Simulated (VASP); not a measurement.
# Al2Au (Fm-3m) in VASP: single point with LDA

Aim: the single point of Al2Au with LDA.

Everything below comes from runs of VASP 6.6.1. Logs are shortened: lines on timing, memory, paths and dates and some standing lists are left out, and cuts for length are marked.

### Step 1. The cell of the first run

Symmetry: Fm-3m, No. 225, cubic system. The conventional cell has a = 6.005 Å, b = 6.005 Å, c = 6.005 Å, α = 90.00°, β = 90.00°, γ = 90.00°. Al (site symmetry -43m) has 4 Au at 2.60 Å and 6 Al at 3.00 Å within 3.4 Å. Au (site symmetry m-3m) has 8 Al at 2.60 Å within 3.4 Å.

### Step 2. Single point, LDA

INCAR

```
  ALGO = Normal
  EDIFF = 1E-6
  ENCUT = 500
  GGA_COMPAT = F
  ISIF = 2
  ISMEAR = 0
  LASPH = T
  LCHARG = F
  LREAL = F
  LWAVE = F
  NBANDS = 16
  NELM = 120
  PREC = Accurate
  SIGMA = 0.1
```

KPOINTS

```
k-points
0
Gamma
  12 12 12
```

POSCAR

```
Al2Au
1.0
    0.0000000000      3.0023346600      3.0023346600
    3.0023346600      0.0000000000      3.0023346600
    3.0023346600      3.0023346600      0.0000000000
Al Au
2 1
Direct
    0.2500000000      0.2500000000      0.2500000000
    0.7500000000      0.7500000000      0.7500000000
    0.0000000000      0.0000000000      0.0000000000
```

Potentials or basis: VASP PAW LDA potentials, release 64 (Al, Au).

On the command line:

```sh
$ cat potpaw_LDA.64/Al/POTCAR potpaw_LDA.64/Au/POTCAR > POTCAR
$ mpirun -np 1 vasp_std > vasp.out
```

OUTCAR:

```text
EDIFF = 1E-6
   ENCUT = 500
   ISIF = 2
   ISMEAR = 0
   LASPH = T
   LREAL = F
   NELM = 120
   PREC = Accurate

 ion  position               nearest neighbor table
   1  0.250  0.250  0.250-   3 2.60   3 2.60   3 2.60   3 2.60   2 3.00   2 3.00   2 3.00   2 3.00
                             2 3.00   2 3.00
   2  0.750  0.750  0.750-   3 2.60   3 2.60   3 2.60   3 2.60   1 3.00   1 3.00   1 3.00   1 3.00
                             1 3.00   1 3.00
   3  0.000  0.000  0.000-   2 2.60   2 2.60   2 2.60   1 2.60   2 2.60   1 2.60   1 2.60   1 2.60

  LATTYP: Found a face centered cubic cell.
 ALAT       =     6.0046693200

  Lattice vectors:

 A1 = (   0.0000000000,   3.0023346600,   3.0023346600)
 A2 = (   3.0023346600,   0.0000000000,   3.0023346600)
 A3 = (   3.0023346600,   3.0023346600,   0.0000000000)

Analysis of symmetry for initial positions (statically):
=====================================================================
 Subroutine PRICEL returns:
 Original cell was already a primitive cell.

 Routine SETGRP: Setting up the symmetry group for a
 face centered cubic supercell.

 Subroutine GETGRP returns: Found 48 space group operations
 (whereof 48 operations were pure point group operations)
 out of a pool of 48 trial point group operations.

The static configuration has the point symmetry O_h .

Analysis of symmetry for dynamics (positions and initial velocities):
=====================================================================
 Subroutine PRICEL returns:
 Original cell was already a primitive cell.

 Routine SETGRP: Setting up the symmetry group for a
 face centered cubic supercell.

 Subroutine GETGRP returns: Found 48 space group operations
 (whereof 48 operations were pure point group operations)
 out of a pool of 48 trial point group operations.

The dynamic configuration has the point symmetry O_h .

 Subroutine INISYM returns: Found 48 space group operations
 (whereof 48 operations are pure point group operations),
 and found     1 'primitive' translations

----------------------------------------------------------------------------------------

                                     Primitive cell

  volume of cell :      54.1262

  direct lattice vectors                    reciprocal lattice vectors
     0.000000000  3.002334660  3.002334660    -0.166537064  0.166537064  0.166537064
     3.002334660  0.000000000  3.002334660     0.166537064 -0.166537064  0.166537064
     3.002334660  3.002334660  0.000000000     0.166537064  0.166537064 -0.166537064

  length of vectors
     4.245942395  4.245942395  4.245942395     0.288450657  0.288450657  0.288450657

  position of ions in fractional coordinates (direct lattice)
     0.250000000  0.250000000  0.250000000
     0.750000000  0.750000000  0.750000000
     0.000000000  0.000000000  0.000000000

  ion indices of the primitive-cell ions
   primitive index   ion index
                 1           1
                 2           2
                 3           3

----------------------------------------------------------------------------------------

 KPOINTS: k-points

Automatic generation of k-mesh.
 Grid dimensions read from file:
 generate k-points for:   12   12   12

 Generating k-lattice:

  Cartesian coordinates                     Fractional coordinates (reciprocal lattice)
    -0.013878089  0.013878089  0.013878089     0.083333333  0.000000000  0.000000000
     0.013878089 -0.013878089  0.013878089     0.000000000  0.083333333  0.000000000
     0.013878089  0.013878089 -0.013878089     0.000000000  0.000000000  0.083333333

  Length of vectors
     0.024037555  0.024037555  0.024037555

  Shift w.r.t. Gamma in fractional coordinates (k-lattice)
     0.000000000  0.000000000  0.000000000

 Subroutine IBZKPT returns following result:
 ===========================================

 Found     72 irreducible k-points:

 Following reciprocal coordinates:
            Coordinates               Weight
  0.000000  0.000000  0.000000      1.000000
  0.083333  0.000000  0.000000      8.000000
  0.166667  0.000000  0.000000      8.000000
  0.250000  0.000000  0.000000      8.000000
  0.333333  0.000000  0.000000      8.000000
  0.416667  0.000000  0.000000      8.000000
[... 16 lines left out ...]
  0.500000  0.166667  0.000000     24.000000
 -0.416667  0.166667  0.000000     24.000000
 [... further k-points ...]
   k-points           NKPTS =     72   k-points in BZ     NKDIM =     72   number of bands    NBANDS=     16
   number of dos      NEDOS =    301   number of ions     NIONS =      3
   total plane-waves  NPLWV =  32768
   dimension x,y,z NGX =    32 NGY =   32 NGZ =   32
   dimension x,y,z NGXF=    64 NGYF=   64 NGZF=   64
   ions per type =               2   1
   NGX,Y,Z   is equivalent  to a cutoff of  12.53, 12.53, 12.53 a.u.
   NGXF,Y,Z  is equivalent  to a cutoff of  25.06, 25.06, 25.06 a.u.
 SYSTEM =  unknown system
   PREC   = accura    normal or accurate (medium, high low for compatibility)
   ISTART =      0    job   : 0-new  1-cont  2-samecut
   ICHARG =      2    charge: 1-file 2-atom 10-const
   ISPIN  =      1    spin polarized calculation?
   LNONCOLLINEAR =      F non collinear calculations
   LSORBIT =      F    spin-orbit coupling
   LASPH  =      T    aspherical Exc in radial PAW
   ENCUT  =  500.0 eV  36.75 Ry    6.06 a.u.   7.74  7.74  7.74*2*pi/ulx,y,z
   NELM   =    120;   NELMIN=  2; NELMDL= -5     # of ELM steps
   EDIFF  = 0.1E-05   stopping-criterion for ELM
   LREAL  =      F    real-space projection
   EDIFFG = 0.1E-04   stopping-criterion for IOM
   NSW    =      0    number of steps for IOM
   IBRION =     -1    ionic relax: 0-MD 1-quasi-New 2-CG
   NFREE  =      0    steps in history (QN), initial steepest desc. (CG)
   ISIF   =      2    stress and relaxation
   ISYM   =      2    0-nonsym 1-usesym 2-fastsym
   POTIM  = 0.5000    time-step for ionic-motion
   TEBEG  =    0.0;   TEEND  =   0.0 temperature during run
   PSTRESS=    0.0 pullay stress
   NELECT =      17.0000    total number of electrons
   NUPDOWN=      -1.0000    fix difference up-down
   EMIN   =  10.00;   EMAX   =-10.00  energy-range for DOS
   EFERMI =   0.00;   METHOD = LEGACY
   ISMEAR =     0;   SIGMA  =   0.10  broadening in eV -4-tet -1-fermi 0-gaus
   EFERMI_NEDOS =   21; number of points for ismear=-14 and -15
   IALGO  =     38    algorithm
   IMIX   =      4    mixing-type and parameters
     AMIX     =   0.40;   BMIX     =  1.00
     AMIX_MAG =   1.60;   BMIX_MAG =  1.00
  volume/ion in A,a.u.               =      18.04       121.75
  Fermi-wavevector in a.u.,A,eV,Ry     =   1.112813  2.102911 16.848801  1.238352
  Thomas-Fermi vector in A             =   2.249391
   LORBIT       =      0    0 simple, 1 ext, 2 COOP (PROOUT), +10 PAW based schemes
   GGA     = CA    functional components
   LHFCALC =     F    Hartree Fock is set to
   AEXX    =    0.0000 exact exchange contribution
   IVDW    =     0    specifies the selected vdW correction
   LEPSILON=     F    determine dielectric tensor
   LRPA    =     F    only Hartree local field effects (RPA)
 non-spin polarized calculation
 Gauss-broadening in eV      SIGMA  =   0.10
  energy-cutoff  :      500.00
  volume of cell :       54.13
 maximum number of plane-waves:      1391
   NGX = 15   NGY = 15   NGZ = 15

 number of electron      17.0000001 magnetization

 Free energy of the ion-electron system (eV)
  ---------------------------------------------------
  ext. energy  EPLUGINS =         0.00000000
  ---------------------------------------------------
  free energy    TOTEN  =       -14.28184925 eV

  energy without entropy =      -14.27712802  energy(sigma->0) =      -14.27948863

 E-fermi :   7.5770     XC(G=0): -10.7056

 val. band max:        7.5495321690   @ k =   0.5000   0.1667   0.0833
 cond. band min:       7.5957946185   @ k =  -0.2500   0.0833   0.0000
 fundamental gap:      0.0462624494
 Fermi energy:         7.5769552714

 k-point     1 :       0.0000    0.0000    0.0000
  band No.  band energies     occupation
      1      -2.9590      2.00000
      2       0.9556      2.00000
      3       0.9556      2.00000
      4       0.9556      2.00000
      5       1.9193      2.00000
      6       1.9193      2.00000
[... 8 lines left out ...]
     15      13.2591      0.00000
     16      13.2591      0.00000

 k-point     2 :       0.0833    0.0000    0.0000
  band No.  band energies     occupation
      1      -2.8681      2.00000
      2       0.9249      2.00000
      3       0.9786      2.00000
      4       0.9786      2.00000
      5       1.9141      2.00000
      6       1.9141      2.00000
[... 8 lines left out ...]
     15      13.0324      0.00000
     16      13.0704      0.00000

 k-point     3 :       0.1667    0.0000    0.0000
  band No.  band energies     occupation
      1      -2.6002      2.00000
      2       0.8481      2.00000
      3       1.0388      2.00000
      4       1.0388      2.00000
      5       1.9067      2.00000
      6       1.9067      2.00000
[... 8 lines left out ...]
     15      13.0355      0.00000
     16      13.2161      0.00000

 k-point     4 :       0.2500    0.0000    0.0000
  band No.  band energies     occupation
      1      -2.1745      2.00000
      2       0.7657      2.00000
      3       1.1110      2.00000
      4       1.1110      2.00000
      5       1.9163      2.00000
      6       1.9163      2.00000
[... 8 lines left out ...]
     15      13.8822      0.00000
     16      13.9734      0.00000

 k-point     5 :       0.3333    0.0000    0.0000
  band No.  band energies     occupation
      1      -1.6429      2.00000
      2       0.7428      2.00000
      3       1.1656      2.00000
      4       1.1656      2.00000
      5       1.9565      2.00000
      6       1.9565      2.00000
[... 8 lines left out ...]
     15      14.9048      0.00000
     16      14.9601      0.00000

 k-point     6 :       0.4167    0.0000    0.0000
  band No.  band energies     occupation
      1      -1.1434      2.00000
      2       0.8839      2.00000
      3       1.1917      2.00000
      4       1.1917      2.00000
      5       2.0095      2.00000
      6       2.0095      2.00000
[... 8 lines left out ...]
     15      15.8878      0.00000
     16      16.1747      0.00000

 k-point     7 :       0.5000    0.0000    0.0000
  band No.  band energies     occupation
      1      -0.9288      2.00000
      2       1.1287      2.00000
      3       1.1982      2.00000
      4       1.1982      2.00000
      5       2.0344      2.00000
      6       2.0344      2.00000
[... 8 lines left out ...]
     15      16.3876      0.00000
     16      17.2662      0.00000

 k-point     8 :       0.0833    0.0833    0.0000
  band No.  band energies     occupation
      1      -2.8375      2.00000
      2       0.9034      2.00000
      3       0.9928      2.00000
      4       0.9928      2.00000
      5       1.8846      2.00000
      6       1.9386      2.00000
[... 8 lines left out ...]
     15      13.3976      0.00000
     16      13.3976      0.00000

 k-point     9 :       0.1667    0.0833    0.0000
  band No.  band energies     occupation
      1      -2.6274      2.00000
      2       0.8351      2.00000
      3       1.0450      2.00000
      4       1.0476      2.00000
      5       1.8510      2.00000
      6       1.9544      2.00000
[... 8 lines left out ...]
     15      13.5358      0.00000
     16      13.6004      0.00000
[... 172 lines left out ...]
 k-point    19 :       0.1667    0.1667    0.0000
  band No.  band energies     occupation
      1      -2.4751      2.00000
      2       0.7650      2.00000
      3       1.1023      2.00000
      4       1.1023      2.00000
      5       1.7884      2.00000
      6       1.9919      2.00000
[... 8 lines left out ...]
     15      14.2564      0.00000
     16      14.2564      0.00000

 k-point    20 :       0.2500    0.1667    0.0000
  band No.  band energies     occupation
      1      -2.1516      2.00000
      2       0.6767      2.00000
      3       1.1800      2.00000
      4       1.1820      2.00000
      5       1.7427      2.00000
      6       2.0236      2.00000
[... 8 lines left out ...]
     15      15.1083      0.00000
     16      15.1348      0.00000

 k-point    21 :       0.3333    0.1667    0.0000
  band No.  band energies     occupation
      1      -1.6819      2.00000
      2       0.6026      2.00000
      3       1.2400      2.00000
      4       1.2575      2.00000
      5       1.7643      2.00000
      6       2.0547      2.00000
[... 8 lines left out ...]
     15      16.0725      0.00000
     16      16.0759      0.00000

 k-point    22 :       0.4167    0.1667    0.0000
  band No.  band energies     occupation
      1      -1.1360      2.00000
      2       0.5944      2.00000
      3       1.2557      2.00000
      4       1.3073      2.00000
      5       1.8871      2.00000
      6       2.0740      2.00000
[... 8 lines left out ...]
     15      16.8222      0.00000
     16      17.1729      0.00000

 k-point    23 :       0.5000    0.1667    0.0000
  band No.  band energies     occupation
      1      -0.7016      2.00000
      2       0.7156      2.00000
      3       1.2824      2.00000
      4       1.3302      2.00000
      5       2.0530      2.00000
      6       2.0575      2.00000
[... 8 lines left out ...]
     15      16.7065      0.00000
     16      17.4872      0.00000

 k-point    24 :      -0.4167    0.1667    0.0000
  band No.  band energies     occupation
      1      -0.6374      2.00000
      2       0.7799      2.00000
      3       1.3329      2.00000
      4       1.3338      2.00000
      5       1.9675      2.00000
      6       1.9781      2.00000
[... 8 lines left out ...]
     15      15.8022      0.00000
     16      16.2693      0.00000

 [... further k-points ...]
[... 5 lines left out ...]
  --------------------------------------------------------------------------------------
  -------------------------------------------------------------------------------------
  Total       -0.8736352     -0.8736352     -0.8736352      0.0000000      0.0000000      0.0000000
  in kB      -25.8602907    -25.8602907    -25.8602907      0.0000000      0.0000000      0.0000000
  external PRESSURE =     -25.8602907 kB  Pullay stress =       0.0000000 kB

 VOLUME and BASIS-vectors are now :
 -----------------------------------------------------------------------------
  energy-cutoff  :      500.00
  volume of cell :       54.13
      direct lattice vectors                 reciprocal lattice vectors
     0.000000000  3.002334660  3.002334660    -0.166537064  0.166537064  0.166537064
     3.002334660  0.000000000  3.002334660     0.166537064 -0.166537064  0.166537064
     3.002334660  3.002334660  0.000000000     0.166537064  0.166537064 -0.166537064

 POSITION                                       TOTAL-FORCE (eV/Angst)
 -----------------------------------------------------------------------------------
      1.50117      1.50117      1.50117         0.000000      0.000000     -0.000000
      4.50350      4.50350      4.50350        -0.000000     -0.000000      0.000000
      0.00000      0.00000      0.00000        -0.000000      0.000000      0.000000
 -----------------------------------------------------------------------------------
    total drift:                                0.000000     -0.000000      0.000000

  FREE ENERGIE OF THE ION-ELECTRON SYSTEM (eV)
  ---------------------------------------------------
  free  energy   TOTEN  =       -14.2818492494 eV

  energy  without entropy=      -14.2771280205  energy(sigma->0) =      -14.27948863
```

Run time: 30 s. Hardware: 1 thread of Intel Xeon (Emerald Rapids), shared host; peak memory 0.19 GiB.

What came out:

```
Free energy            : -14.2818 eV
Pressure               : -2.6 GPa
Band gap on the k mesh : zero (an odd number of electrons rules out a gap without spin polarisation)
```

Caveat: spin-orbit coupling is left out, which moves the levels of the heavy elements.

The gap in the log of VASP goes by the Fermi energy; the results here count the filled bands.